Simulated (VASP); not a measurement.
CdO:

```
Cd O
1.0
     0.00000    2.31775    2.31775
     2.31775    0.00000    2.31775
     2.31775    2.31775    0.00000
Cd O
1 1
Direct
  0.00000 0.00000 0.00000
  0.50000 0.50000 0.50000
```

Base run:

```yaml
Program: VASP 6.6.1
Functional: RPBE
Dispersion: D3(BJ)
Potentials_or_basis: VASP PAW PBE potentials, release 64 (Cd, O)
Cutoff: 600 eV
k_mesh: 10 × 10 × 10
Occupations: fermi-dirac, width 0.05 eV
Spin: no spin polarisation
```

Its results: band gap on the k mesh zero (bands 9 and 10 overlap by 0.27 eV); pressure -3.7 GPa.

Q: The run is repeated on the same cell with these changes: functional from RPBE to revPBE; dispersion from D3(BJ) to D4. What comes out?

A: Band gap on the k mesh zero (bands 9 and 10 overlap by 0.30 eV); pressure 10.7 GPa.

Several settings changed at once.

Caveats: semilocal functionals underestimate gaps, so a narrow gap can read as zero; the PAW data sets were made with another functional, which shifts forces and pressure a little; the cell stands under tension (at least some runs); the cell stands under pressure (at least some runs).

Wall times with 2 atoms in the input: RPBE+D3(BJ) single point, 18 s; revPBE+D4 single point, 18 s. They ran on one MPI rank of AMD EPYC 9R14 (Zen 4). Launch command: `mpirun -np 1 vasp_std > vasp.out`. Each time covers all that its run computed. The hosts were shared with other jobs.
